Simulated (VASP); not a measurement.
# LiH: single point with PBE

The system is LiH.

```
Li H
1.0
     0.00000    2.00382    2.00382
     2.00382    0.00000    2.00382
     2.00382    2.00382    0.00000
Li H
1 1
Direct
  0.00000 0.00000 0.00000
  0.50000 0.50000 0.50000
```

```yaml
Program: VASP 6.6.1
Task: single point
Functional: PBE
Potentials_or_basis: VASP PAW PBE potentials, release 64 (Li_sv, H)
Cutoff: 750 eV
k_mesh: 10 × 10 × 10
Occupations: gaussian, width 0.02 eV
Spin: no spin polarisation
```

```yaml
Pressure: -0.2 GPa
Band_gap_on_the_k_mesh: 2.98 eV
```

Levels at points of the mesh, in eV from the valence-band top:
| k point | band 1 | band 2 | band 3 | band 4 | band 5 | band 6 | band 7 |
| --- | --- | --- | --- | --- | --- | --- | --- |
| (0.00, 0.00, 0.00) | -44.28 | -5.44 | 16.09 | 17.90 | 17.90 | 17.90 | 22.62 |
| (0.50, 0.00, 0.00) | -44.23 | -2.63 | 4.91 | 13.67 | 16.51 | 16.51 | 19.08 |
| (0.50, 0.50, 0.00) | -44.22 | 0.00 | 2.98 | 10.82 | 10.82 | 13.98 | 17.26 |

It took 7.8 s on 1 thread of Intel(R) Xeon(R) Processor (Emerald Rapids) (shared host), peak memory 0.15 GiB.

A k mesh can miss the band edges. Expect the measured gap to be larger: semilocal functionals such as PBE lack the derivative discontinuity.
